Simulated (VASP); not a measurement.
**Hf: single point with r2SCAN**

Hf:

```
CELL_PARAMETERS angstrom
4.65298 0.00000 0.00000
-2.32649 4.02960 0.00000
0.00000 0.00000 2.91028
ATOMIC_POSITIONS crystal
Hf 0.66667 0.33333 0.50000
Hf 0.33333 0.66667 0.50000
Hf 0.00000 0.00000 0.00000
```

This isn't the form of Hf at room conditions, which is hcp.

```yaml
Program: VASP 6.6.1
Task: single point
Functional: r2SCAN
Potentials_or_basis: VASP PAW PBE potentials, release 64 (Hf_pv)
Cutoff: 550 eV
k_mesh: 12 × 12 × 14
Occupations: gaussian, width 0.1 eV
Spin: no spin polarisation
```

```
Pressure               : 29.5 GPa
Band gap on the k mesh : zero (bands 15 and 16 overlap by 1.12 eV)
```

Stress tensor (GPa, compression positive):
```
29.48  0.00  0.00
 0.00 29.48  0.00
 0.00  0.00 29.62
```

Levels at points of the mesh, in eV from the Fermi level:
| k point | band 11 | band 12 | band 13 | band 14 | band 15 | band 16 | band 17 | band 18 | band 19 | band 20 |
| --- | --- | --- | --- | --- | --- | --- | --- | --- | --- | --- |
| (0.00, 0.00, 0.00) | -3.38 | -0.72 | -0.72 | -0.65 | -0.65 | -0.50 | 1.49 | 2.65 | 2.65 | 3.42 |
| (0.50, 0.00, 0.00) | -4.80 | -4.35 | -0.82 | -0.68 | -0.56 | 0.05 | 1.15 | 1.72 | 1.85 | 3.62 |
| (0.00, 0.00, 0.50) | -3.60 | -3.36 | -2.67 | -2.67 | -2.24 | 1.62 | 1.62 | 2.75 | 2.75 | 6.71 |
| (0.50, 0.00, 0.50) | -3.49 | -2.83 | -2.11 | -1.13 | -0.84 | 0.51 | 1.32 | 1.33 | 2.33 | 4.39 |

It took 13 min on 1 thread of Oxide Virtual Turin-like Processor (shared host), peak memory 0.26 GiB.

Caveat: the cell stands under pressure; the PAW data sets were made with another functional, which shifts forces and pressure a little; spin-orbit coupling is left out, which moves the levels of the heavy elements.
